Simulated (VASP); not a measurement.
Input of a VASP 6.6.1 run:

INCAR

```
ALGO     = Normal         # electronic algorithm
DIPOL    = 0.5 0.5 0.395
EDIFF    = 1E-6           # SCF threshold, eV
ENCUT    = 520            # plane-wave cutoff, eV
GGA      = PE             # functional
GGA_COMPAT= F            
IDIPOL   = 3            
ISIF     = 2              # what is computed and relaxed
ISMEAR   = 0              # smearing method
IVDW     = 12             # dispersion correction
LASPH    = T              # aspherical terms in the spheres
LCHARG   = F              # write CHGCAR
LDIPOL   = T            
LREAL    = F              # projectors in reciprocal space
LWAVE    = F              # write WAVECAR
NBANDS   = 36             # bands
NELM     = 120            # most SCF steps
NELMDL   = -8           
PREC     = Accurate       # precision mode
SIGMA    = 0.1            # smearing width, eV
```

KPOINTS

```
k-points
0
Gamma
  12 12 1
```

The input POSCAR:

```
Ta2N
1.0
    3.0708588097      0.0000000000      0.0000000000
   -1.5354294049      2.6594417407      0.0000000000
    0.0000000000      0.0000000000     22.2140388663
Ta N
4 2
Direct
    0.3333333333      0.6666666667      0.3086795460
    0.6666666667      0.3333333333      0.2025745983
    0.1666666667      1.3333333333      0.5880983168
    0.5000000000      1.0000000000      0.4819933690
    0.0000000000      0.0000000000      0.2556270722
   -0.1666666667      0.6666666667      0.5350458429
```

Potentials or basis: VASP PAW PBE potentials, release 64 (Ta_pv, N).

Launch:

```console
$ cat potpaw_PBE.64/Ta_pv/POTCAR potpaw_PBE.64/N/POTCAR > POTCAR
$ mpirun -np 1 vasp_std > vasp.out
```

Question: Estimate the largest force.

Answer: 1.288 eV/Å.

Question: Estimate the band gap on the k mesh.

Answer: Zero (bands 27 and 28 overlap by 1.76 eV).

Forces in eV/Å, atoms in the order of the input:
```
Ta   0.000 -0.179  1.275
Ta   0.000  0.023 -0.190
Ta   0.000 -0.023  0.190
Ta   0.000  0.179 -1.275
N    0.000 -0.090  0.110
N    0.000  0.090 -0.110
```

Caveat: the cell differs from its parent crystal (layers slid over each other); spin-orbit coupling is left out, which moves the levels of the heavy elements.

Cost: the PBE+D3(BJ) single point behind this (6 atoms in its input) needed 13 min of wall time on one MPI rank of Intel Xeon 8259CL. The host was shared with other jobs.
